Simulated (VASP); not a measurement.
# BiAu (rocksalt type) (Fm-3m) in VASP: electric field gradients with PBE

Aim: the electric field gradients of BiAu (rocksalt type) with PBE.

Program: VASP 6.6.1. These are calculated values, not measurements. Logs are shortened: lines on timing, memory, paths and dates and some standing lists are left out, and cuts for length are marked.

### Step 1. The cell of the first run

The structure is cubic, space group Fm-3m (No. 225). Conventional cell: a = 6.062 Å, b = 6.062 Å, c = 6.062 Å, α = 90.00°, β = 90.00°, γ = 90.00°. Within 4.0 Å of Au (site symmetry m-3m) lie 6 Bi at 3.03 Å. Within 4.0 Å of Bi (site symmetry m-3m) lie 6 Au at 3.03 Å.

### Step 2. Electric field gradients, PBE (27.84 Å³/atom)

File INCAR:

```
PREC = Accurate
ENCUT = 400
EDIFF = 1E-8
ISMEAR = -1
SIGMA = 0.03
LREAL = F
LASPH = T
NELM = 120
ALGO = Normal
ISIF = 2
LWAVE = F
LCHARG = F
GGA = PE
LEFG = T
NBANDS = 20
GGA_COMPAT = F
```

File KPOINTS:

```
Automatic mesh
0
Gamma
  12 12 12
```

File POSCAR:

```
BiAu
1.0
    0.0000000000      3.0307509324      3.0307509324
    3.0307509324      0.0000000000      3.0307509324
    3.0307509324      3.0307509324      0.0000000000
Au Bi
1 1
Direct
    0.0000000000      0.0000000000      0.0000000000
    0.5000000000      0.5000000000      0.5000000000
```

Potentials or basis: VASP PAW PBE potentials, release 64 (Au, Bi_d).

On the command line:

```sh
cat potpaw_PBE.64/Au/POTCAR potpaw_PBE.64/Bi_d/POTCAR > POTCAR
mpirun -np 1 vasp_std > vasp.out
```

OUTCAR:

```text
PREC = Accurate
   ENCUT = 400
   EDIFF = 1E-8
   ISMEAR = -1
   LREAL = F
   LASPH = T
   NELM = 120
   ISIF = 2
   GGA = PE

 ion  position               nearest neighbor table
   1  0.000  0.000  0.000-   2 3.03   2 3.03   2 3.03   2 3.03   2 3.03   2 3.03
   2  0.500  0.500  0.500-   1 3.03   1 3.03   1 3.03   1 3.03   1 3.03   1 3.03

  LATTYP: Found a face centered cubic cell.
 ALAT       =     6.0615018648

  Lattice vectors:

 A1 = (   0.0000000000,   3.0307509324,   3.0307509324)
 A2 = (   3.0307509324,   0.0000000000,   3.0307509324)
 A3 = (   3.0307509324,   3.0307509324,   0.0000000000)

Analysis of symmetry for initial positions (statically):
=====================================================================
 Subroutine PRICEL returns:
 Original cell was already a primitive cell.

 Routine SETGRP: Setting up the symmetry group for a
 face centered cubic supercell.

 Subroutine GETGRP returns: Found 48 space group operations
 (whereof 48 operations were pure point group operations)
 out of a pool of 48 trial point group operations.

The static configuration has the point symmetry O_h .

Analysis of symmetry for dynamics (positions and initial velocities):
=====================================================================
 Subroutine PRICEL returns:
 Original cell was already a primitive cell.

 Routine SETGRP: Setting up the symmetry group for a
 face centered cubic supercell.

 Subroutine GETGRP returns: Found 48 space group operations
 (whereof 48 operations were pure point group operations)
 out of a pool of 48 trial point group operations.

The dynamic configuration has the point symmetry O_h .

 Subroutine INISYM returns: Found 48 space group operations
 (whereof 48 operations are pure point group operations),
 and found     1 'primitive' translations

----------------------------------------------------------------------------------------

                                     Primitive cell

  volume of cell :      55.6776

  direct lattice vectors                    reciprocal lattice vectors
     0.000000000  3.030750932  3.030750932    -0.164975615  0.164975615  0.164975615
     3.030750932  0.000000000  3.030750932     0.164975615 -0.164975615  0.164975615
     3.030750932  3.030750932  0.000000000     0.164975615  0.164975615 -0.164975615

  length of vectors
     4.286129073  4.286129073  4.286129073     0.285746148  0.285746148  0.285746148

  position of ions in fractional coordinates (direct lattice)
     0.000000000  0.000000000  0.000000000
     0.500000000  0.500000000  0.500000000

  ion indices of the primitive-cell ions
   primitive index   ion index
                 1           1
                 2           2

----------------------------------------------------------------------------------------

 KPOINTS: Automatic mesh

Automatic generation of k-mesh.
 Grid dimensions read from file:
 generate k-points for:   12   12   12

 Generating k-lattice:

  Cartesian coordinates                     Fractional coordinates (reciprocal lattice)
    -0.013747968  0.013747968  0.013747968     0.083333333  0.000000000  0.000000000
     0.013747968 -0.013747968  0.013747968     0.000000000  0.083333333  0.000000000
     0.013747968  0.013747968 -0.013747968     0.000000000  0.000000000  0.083333333

  Length of vectors
     0.023812179  0.023812179  0.023812179

  Shift w.r.t. Gamma in fractional coordinates (k-lattice)
     0.000000000  0.000000000  0.000000000

 Subroutine IBZKPT returns following result:
 ===========================================

 Found     72 irreducible k-points:

 Following reciprocal coordinates:
            Coordinates               Weight
  0.000000  0.000000  0.000000      1.000000
  0.083333  0.000000  0.000000      8.000000
  0.166667  0.000000  0.000000      8.000000
  0.250000  0.000000  0.000000      8.000000
  0.333333  0.000000  0.000000      8.000000
  0.416667  0.000000  0.000000      8.000000
[... 16 lines left out ...]
  0.500000  0.166667  0.000000     24.000000
 -0.416667  0.166667  0.000000     24.000000
 [... further k-points ...]
   k-points           NKPTS =     72   k-points in BZ     NKDIM =     72   number of bands    NBANDS=     20
   number of dos      NEDOS =    301   number of ions     NIONS =      2
   total plane-waves  NPLWV =  21952
   dimension x,y,z NGX =    28 NGY =   28 NGZ =   28
   dimension x,y,z NGXF=    56 NGYF=   56 NGZF=   56
   ions per type =               1   1
   NGX,Y,Z   is equivalent  to a cutoff of  10.86, 10.86, 10.86 a.u.
   NGXF,Y,Z  is equivalent  to a cutoff of  21.72, 21.72, 21.72 a.u.
 SYSTEM =  unknown system
   PREC   = accura    normal or accurate (medium, high low for compatibility)
   ISTART =      0    job   : 0-new  1-cont  2-samecut
   ICHARG =      2    charge: 1-file 2-atom 10-const
   ISPIN  =      1    spin polarized calculation?
   LNONCOLLINEAR =      F non collinear calculations
   LSORBIT =      F    spin-orbit coupling
   LASPH  =      T    aspherical Exc in radial PAW
   ENCUT  =  400.0 eV  29.40 Ry    5.42 a.u.   6.99  6.99  6.99*2*pi/ulx,y,z
   NELM   =    120;   NELMIN=  2; NELMDL= -5     # of ELM steps
   EDIFF  = 0.1E-07   stopping-criterion for ELM
   LREAL  =      F    real-space projection
   EDIFFG = 0.1E-06   stopping-criterion for IOM
   NSW    =      0    number of steps for IOM
   IBRION =     -1    ionic relax: 0-MD 1-quasi-New 2-CG
   NFREE  =      0    steps in history (QN), initial steepest desc. (CG)
   ISIF   =      2    stress and relaxation
   ISYM   =      2    0-nonsym 1-usesym 2-fastsym
   POTIM  = 0.5000    time-step for ionic-motion
   TEBEG  =    0.0;   TEEND  =   0.0 temperature during run
   PSTRESS=    0.0 pullay stress
   NELECT =      26.0000    total number of electrons
   NUPDOWN=      -1.0000    fix difference up-down
   EMIN   =  10.00;   EMAX   =-10.00  energy-range for DOS
   EFERMI =   0.00;   METHOD = LEGACY
   ISMEAR =    -1;   SIGMA  =   0.03  broadening in eV -4-tet -1-fermi 0-gaus
   EFERMI_NEDOS =   21; number of points for ismear=-14 and -15
   IALGO  =     38    algorithm
   IMIX   =      4    mixing-type and parameters
     AMIX     =   0.40;   BMIX     =  1.00
     AMIX_MAG =   1.60;   BMIX_MAG =  1.00
  volume/ion in A,a.u.               =      27.84       187.87
  Fermi-wavevector in a.u.,A,eV,Ry     =   1.270103  2.400147 21.948406  1.613162
  Thomas-Fermi vector in A             =   2.403109
   LORBIT       =      0    0 simple, 1 ext, 2 COOP (PROOUT), +10 PAW based schemes
   GGA     = PE    functional components
   LHFCALC =     F    Hartree Fock is set to
   AEXX    =    0.0000 exact exchange contribution
   IVDW    =     0    specifies the selected vdW correction
   LEPSILON=     F    determine dielectric tensor
   LRPA    =     F    only Hartree local field effects (RPA)
 non-spin polarized calculation
  energy-cutoff  :      400.00
  volume of cell :       55.68
 maximum number of plane-waves:      1036
   NGX = 13   NGY = 13   NGZ = 13

 number of electron      26.0000017 magnetization

 Free energy of the ion-electron system (eV)
  ---------------------------------------------------
  ext. energy  EPLUGINS =         0.00000000
  ---------------------------------------------------
  free energy    TOTEN  =        -7.11371790 eV

  energy without entropy =       -7.11065769  energy(sigma->0) =       -7.11218779

 E-fermi :   6.5791     XC(G=0): -10.3198

 val. band max:        6.5556166328   @ k =   0.3333   0.2500   0.0000
 cond. band min:       6.6174148103   @ k =  -0.3333   0.3333   0.0833
 fundamental gap:      0.0617981775
 Fermi energy:         6.5790853211

 k-point     1 :       0.0000    0.0000    0.0000
  band No.  band energies     occupation
      1     -16.3079      2.00000
      2     -16.3079      2.00000
      3     -16.2947      2.00000
      4     -16.2947      2.00000
      5     -16.2947      2.00000
      6      -5.4581      2.00000
[... 12 lines left out ...]
     19      15.0314      0.00000
     20      15.6991      0.00000

 k-point     2 :       0.0833    0.0000    0.0000
  band No.  band energies     occupation
      1     -16.3074      2.00000
      2     -16.3074      2.00000
      3     -16.2944      2.00000
      4     -16.2939      2.00000
      5     -16.2939      2.00000
      6      -5.3919      2.00000
[... 498 lines left out ...]
 k-point    24 :      -0.4167    0.1667    0.0000
  band No.  band energies     occupation
      1     -16.3062      2.00000
      2     -16.3007      2.00000
      3     -16.2874      2.00000
      4     -16.2808      2.00000
      5     -16.2784      2.00000
      6      -4.0953      2.00000
[... 12 lines left out ...]
     19      16.8166      0.00000
     20      17.8726      0.00000

 [... further k-points ...]

------------------------ aborting loop because EDIFF is reached ----------------------------------------

  FORCE on cell =-STRESS in cart. coord.  units (eV):
  Direction    XX          YY          ZZ          XY          YZ          ZX
  --------------------------------------------------------------------------------------
  -------------------------------------------------------------------------------------
  Total       -1.2789050     -1.2789050     -1.2789050     -0.0000000      0.0000000      0.0000000
  in kB      -36.8017223    -36.8017223    -36.8017223     -0.0000000      0.0000000      0.0000000
  external PRESSURE =     -36.8017223 kB  Pullay stress =       0.0000000 kB

 VOLUME and BASIS-vectors are now :
 -----------------------------------------------------------------------------
  energy-cutoff  :      400.00
  volume of cell :       55.68
      direct lattice vectors                 reciprocal lattice vectors
     0.000000000  3.030750932  3.030750932    -0.164975615  0.164975615  0.164975615
     3.030750932  0.000000000  3.030750932     0.164975615 -0.164975615  0.164975615
     3.030750932  3.030750932  0.000000000     0.164975615  0.164975615 -0.164975615

 POSITION                                       TOTAL-FORCE (eV/Angst)
 -----------------------------------------------------------------------------------
      0.00000      0.00000      0.00000        -0.000000     -0.000000     -0.000000
      3.03075      3.03075      3.03075         0.000000      0.000000      0.000000
 -----------------------------------------------------------------------------------
    total drift:                                0.000000      0.000000      0.000000

  FREE ENERGIE OF THE ION-ELECTRON SYSTEM (eV)
  ---------------------------------------------------
  free  energy   TOTEN  =        -7.1137178991 eV

  energy  without entropy=       -7.1106576882  energy(sigma->0) =       -7.11218779

 Electric field gradients (V/A^2)
---------------------------------------------------------------------
 ion       V_xx      V_yy      V_zz      V_xy      V_xz      V_yz
---------------------------------------------------------------------
   1      -0.000    -0.000    -0.000    -0.001    -0.001    -0.001
   2       0.000    -0.000     0.000     0.000     0.000     0.000
---------------------------------------------------------------------

 Electric field gradients after diagonalization (V/A^2)
 (convention: |V_zz| > |V_xx| > |V_yy|)
----------------------------------------------------------------------
 ion       V_xx      V_yy      V_zz     asymmetry (V_yy - V_xx)/ V_zz
----------------------------------------------------------------------
   1       0.001     0.001    -0.002       0.000
   2      -0.000    -0.000     0.000       0.000
----------------------------------------------------------------------

           NMR quadrupolar parameters

 Cq : quadrupolar parameter    Cq=e*Q*V_zz/h
 eta: asymmetry parameters     (V_yy - V_xx)/ V_zz
 Q  : nuclear electric quadrupole moment in mb (millibarn)
----------------------------------------------------------------------
 ion       Cq(MHz)       eta       Q (mb)
----------------------------------------------------------------------
   1      -0.000       0.000       1.000
   2       0.000       0.000       1.000
----------------------------------------------------------------------
```

Wall time 33 s (1 thread of Intel Xeon (Emerald Rapids), shared host); peak memory 0.2 GiB.

What came out:

```yaml
Free_energy: -7.1137 eV
Pressure: -3.7 GPa
Band_gap_on_the_k_mesh: zero (bands 13 and 14 overlap by 4.80 eV)
Largest_electric_field_gradient_by_atom: under 0.05 V/Å² on every atom
```

Caveat: the cell stands under tension; spin-orbit coupling is left out, which moves the levels of the heavy elements.

The gap in the log of VASP goes by the Fermi energy; the results here count the filled bands.